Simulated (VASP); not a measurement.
Crystal: HoSiI4.

```
Ho Si I
1.0
     7.00222    0.00000    0.00000
    -3.50111    6.06410    0.00000
     0.00000    0.00000    5.33894
Ho Si I
1 1 4
Cartesian
  3.5011 2.0214 0.0000
  0.0000 0.0000 0.0000
  0.0000 4.0427 0.0000
  1.7281 5.0405 2.6695
  -1.7281 5.0405 2.6695
  0.0000 2.0473 2.6695
```

The cell was generated, and may not be a known phase.

* Program: VASP 6.6.1
* Task: relaxation of cell and atoms
* Functional: PBE
* Potentials or basis: VASP PAW PBE potentials, release 64 (Ho_3, Si, I), 4f in core
* Cutoff: 500 eV
* k mesh: 3 × 3 × 3
* Occupations: gaussian, width 0.2 eV
* Spin: no spin polarisation

At the start: pressure -0.5 GPa; volume 37.78 Å³/atom.

Question: How do energy, volume and symmetry change on relaxing?

Answer: Over 12 steps the energy falls by 198.2 meV/atom and the volume is 41.48 Å³/atom (+9.8 %); space group P-6m2 (No. 187, to 0.1 Å) before and after.

Step by step:
| step | energy change (eV) | largest force (eV/Å) | pressure (GPa) | volume (Å³) |
| --- | --- | --- | --- | --- |
| 1 | 0.0000 | 1.1227 | -0.48 | 226.70 |
| 2 | -0.1829 | 0.5944 | -0.22 | 222.96 |
| 3 | -0.2800 | 0.0933 | 0.44 | 218.22 |
| 4 | -0.2813 | 0.1764 | 0.55 | 217.65 |
| 5 | -0.3915 | 0.1318 | 0.38 | 221.14 |
| 6 | -0.8342 | 0.1221 | 0.04 | 230.37 |
| 7 | -1.0777 | 0.4875 | 0.89 | 242.25 |
| 8 | -1.1255 | 0.4748 | 0.53 | 240.58 |
| 9 | -1.1654 | 0.2363 | -0.22 | 255.91 |
| 10 | -1.1659 | 0.2583 | -0.15 | 254.21 |
| 11 | -1.1872 | 0.0808 | 0.03 | 250.44 |
| 12 | -1.1893 | 0.0077 | 0.12 | 248.86 |

Final structure:
```yaml
crystal:
  lattice:
    - [8.30905, 0.00000, 0.00000]
    - [-4.15453, 7.19585, 0.00000]
    - [0.00000, 0.00000, 4.16223]
  atoms:
    - { symbol: Ho, position: [0.66667, 0.33333, 0.00000] }
    - { symbol: Si, position: [0.00000, 0.00000, 0.00000] }
    - { symbol: I, position: [0.33333, 0.66667, 0.00000] }
    - { symbol: I, position: [0.70984, 0.85492, 0.50000] }
    - { symbol: I, position: [0.14508, 0.85492, 0.50000] }
    - { symbol: I, position: [0.14508, 0.29016, 0.50000] }
```

Caveat: the k points lie up to 0.50 Å⁻¹ apart in the final cell, too coarse for converged energies and pressures of a metal; a cell axis changed by over 15 % at a fixed basis, so the end point is rough; an odd number of electrons without spin polarisation forces a metal; a magnetic or distorted state may lie lower; the run has no spin polarisation.

Time and hardware: the PBE cell relaxation behind this (6 atoms in its input) needed 32 min on one MPI rank of AMD EPYC 7571. Command: `mpirun -np 1 vasp_std > vasp.out`. The host was shared with other jobs.
